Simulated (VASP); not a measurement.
Write the native input for VASP 6.6.1 that does the following.

```yaml
Task: single point
Functional: PBE
Potentials_or_basis: VASP PAW PBE potentials, release 64 (Nb_sv)
Cutoff: 520 eV
k_mesh: 16 × 16 × 16
Occupations: fermi-dirac, width 0.08 eV
Spin: no spin polarisation
Dipole_correction: no
Further_INCAR_settings: ALGO = Normal; EDIFF = 1e-07; NBANDS = 12
```

The structure of Nb lies in POSCAR:

```
Nb
1.0
   -1.6766897759      1.6766897759      1.6766897759
    1.6766897759     -1.6766897759      1.6766897759
    1.6766897759      1.6766897759     -1.6766897759
Nb
1
Direct
    0.0000000000      0.0000000000      0.0000000000
```

This cell differs from its parent crystal: volume scaled by 1.04.

The input as run:

INCAR

```
SYSTEM = Nb
PREC     = Accurate       ! precision mode
ENCUT    = 520            ! plane-wave cutoff, eV
EDIFF    = 1E-7           ! SCF threshold, eV
ISMEAR   = -1             ! smearing method
SIGMA    = 0.08           ! smearing width, eV
LREAL    = .FALSE.        ! projectors in reciprocal space
LASPH    = .TRUE.         ! aspherical terms in the spheres
NELM     = 80             ! most SCF steps
ALGO     = Normal         ! electronic algorithm
ISIF     = 2              ! what is computed and relaxed
LWAVE    = .FALSE.        ! write WAVECAR
LCHARG   = .FALSE.        ! write CHGCAR
GGA      = PE             ! functional
NBANDS   = 12             ! bands
```

KPOINTS

```
regular mesh
0
G
  16 16 16
  0 0 0
```

Potentials or basis: VASP PAW PBE potentials, release 64 (Nb_sv).

Launch:

```console
$ cat potpaw_PBE.64/Nb_sv/POTCAR > POTCAR
$ mpirun -np 1 vasp_std > vasp.out
```

It gave:

| Quantity | Value |
| --- | --- |
| Pressure | -6.5 GPa |

It took 11 s on 1 thread of Intel(R) Xeon(R) 6975P-C (Granite Rapids), with other jobs on the host, peak memory 0.15 GiB.
